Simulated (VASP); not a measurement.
Set up this calculation in VASP 6.6.1, as the native input.

```yaml
Task: single point
Functional: PBE
Dispersion: D3(BJ)
Potentials_or_basis: VASP PAW PBE potentials, release 64 (Sn_d, O)
Cutoff: 600 eV
k_mesh: 4 × 4 × 4
Occupations: gaussian, width 0.1 eV
Spin: no spin polarisation
Dipole_correction: no
Further_INCAR_settings: ALGO = Normal; EDIFF = 1e-06; NBANDS = 17
```

The structure of SnO lies in POSCAR:

```
SnO
1.0
    3.1065128348      0.0000000000      0.0000000000
    0.0000000000      3.1065128348      0.0000000000
    0.0000000000      0.0000000000      3.1065128348
Sn O
1 1
Direct
    0.0000000000      0.0000000000      0.0000000000
    0.5000000000      0.5000000000      0.5000000000
```

One way to write it, as run:

INCAR

```
  PREC = Accurate
  ENCUT = 600
  EDIFF = 1E-6
  ISMEAR = 0
  SIGMA = 0.1
  LREAL = False
  LASPH = True
  NELM = 120
  ALGO = Normal
  ISIF = 2
  LWAVE = False
  LCHARG = False
  GGA = PE
  IVDW = 12
  NBANDS = 17
  GGA_COMPAT = False
```

KPOINTS

```
Automatic mesh
0
Gamma
  4 4 4
```

Potentials or basis: VASP PAW PBE potentials, release 64 (Sn_d, O).

Run with:

```sh
$ cat potpaw_PBE.64/Sn_d/POTCAR potpaw_PBE.64/O/POTCAR > POTCAR
$ mpirun -np 1 vasp_std > vasp.out
```

It gave:

The pressure is -0.1 GPa and the band gap on the k mesh is 0.48 eV, indirect (least direct gap 1.20 eV). The dispersion energy per atom is -0.277 eV.

Caveat: the k points lie up to 0.51 Å⁻¹ apart; spin-orbit coupling is left out, which moves the levels of the heavy elements.

Wall time 5.4 s on 1 thread of AMD EPYC 9R14 (Zen 4), on a shared host, peak memory 0.13 GiB.
